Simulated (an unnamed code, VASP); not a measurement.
**AlH6 in VASP and in the unnamed code**

```xyz
7
Lattice="3.6192 0.0000 0.0000 0.0000 3.6192 0.0000 0.0000 0.0000 4.3490" Properties=species:S:1:pos:R:3 pbc="T T T"
Al    1.8096    1.8096    4.0464
H     1.1487    0.0000    0.3765
H     2.4705    0.0000    0.3765
H     0.0000    1.1487    0.3765
H     0.0000    2.4705    0.3765
H     1.8096    0.0000    2.0972
H     0.0000    1.8096    2.0972
```

Alike in both runs: task relaxation of cell and atoms; functional PBE; k mesh 6 × 6 × 4; occupations gaussian, width 0.1 eV; no spin polarisation.

```csv
,VASP,unnamed code
version,VASP 6.6.1,unnamed code
potentials or method,"VASP PAW PBE potentials, release 64 (Al, H), cutoff 600 eV","scalar-relativistic, plane waves, PAW"
valence electrons in the cell,9,9
```

VASP gave:

| Property | Result |
| --- | --- |
| gap on the k mesh at the Fermi level, each at its own relaxed structure (eV) | none |
| relaxed volume (Å³/atom) | 11.34 |
| relaxed cell length with the largest relative difference (Å) | 6.421 |

Task: What did the unnamed code give for the same quantities?

Result: gap on the k mesh at the Fermi level, each at its own relaxed structure (eV): none; relaxed volume (Å³/atom): 13.34; relaxed cell length with the largest relative difference (Å): 7.473.

A gap of «none» marks a metal or a gap that the smearing closes. One of these differences is far larger than is usual between the two programs; its cause wasn't traced.

The k mesh is coarse, so the values compare programs but aren't converged. Noted on VASP's run: the volume moved by over 15 %.

Cost of the runs:

- unnamed code: 53 s of wall time on 1 thread of an Intel Xeon at 2.7 GHz, started by `dft run input.yaml --threads 1 --pin off --max-ram 2560MiB --backend cpu --events-out ev --progress --plain --runs-dir out`.

Each run was timed once on a host shared with other jobs, which can slow it. The unnamed code's time covers its whole relaxation, of 28 steps. The unnamed code was a development build. These times show the scale of the cost.
